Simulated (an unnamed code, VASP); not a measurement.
# Te2Mo in VASP and in the unnamed code

```
CELL_PARAMETERS angstrom
3.44638 0.00000 0.00000
-1.72319 2.98465 0.00000
0.00000 0.00000 13.68834
ATOMIC_POSITIONS crystal
Te 0.66667 0.33333 0.37900
Te 0.33333 0.66667 0.87900
Te 0.66667 0.33333 0.12100
Te 0.33333 0.66667 0.62100
Mo 0.66667 0.33333 0.75000
Mo 0.33333 0.66667 0.25000
```

Change from the starting cell: volume scaled by 0.94.

Alike in both runs: task single point; functional PBEsol; k mesh 9 × 9 × 2; occupations fermi-dirac, width 0.05 eV; no spin polarisation.

|  | VASP | unnamed code |
| --- | --- | --- |
| version | VASP 6.6.1 | unnamed code |
| potentials or method | VASP PAW PBE potentials, release 64 (Te, Mo_sv), cutoff 520 eV | all-electron LAPW, scalar-relativistic |

```csv
,VASP,unnamed code,unnamed code less VASP
gap on the k mesh at the Fermi level (eV),0.71,0.72,+0.009
least direct gap on the mesh (eV),1.13,1.13,+0.003
pressure (GPa),6.2,6.0,-0.16
"traceless stress, the component that is largest in VASP (GPa)",1.69,1.60,-0.094
rms of the force components (eV/Å),0.413,0.395,-0.0178
```

VASP's potentials were made for PBE, not for PBEsol. Atom by atom the forces differ by 0.018 eV/Å (rms over components). The unnamed code ran all-electron here, and VASP with PAW potentials.

Neither program's run includes spin-orbit coupling.

How long it took:

|  | VASP | unnamed code |
| --- | --- | --- |
| wall time | not given | 31 s |
| run on | 1 core | 4 threads |
| processor | Intel Xeon 6975P-C (Granite Rapids) | Arm Neoverse V1 |
| launch command | `mpirun -np 1 vasp_std > vasp.out` | `dft run input.yaml --threads 4 --pin off --max-ram 12288MiB --backend cpu --events-out ev --progress --plain --runs-dir out` |

Each run was timed once on a host shared with other jobs, which can slow it. A run may also have computed things that aren't shown. The unnamed code was a development build.
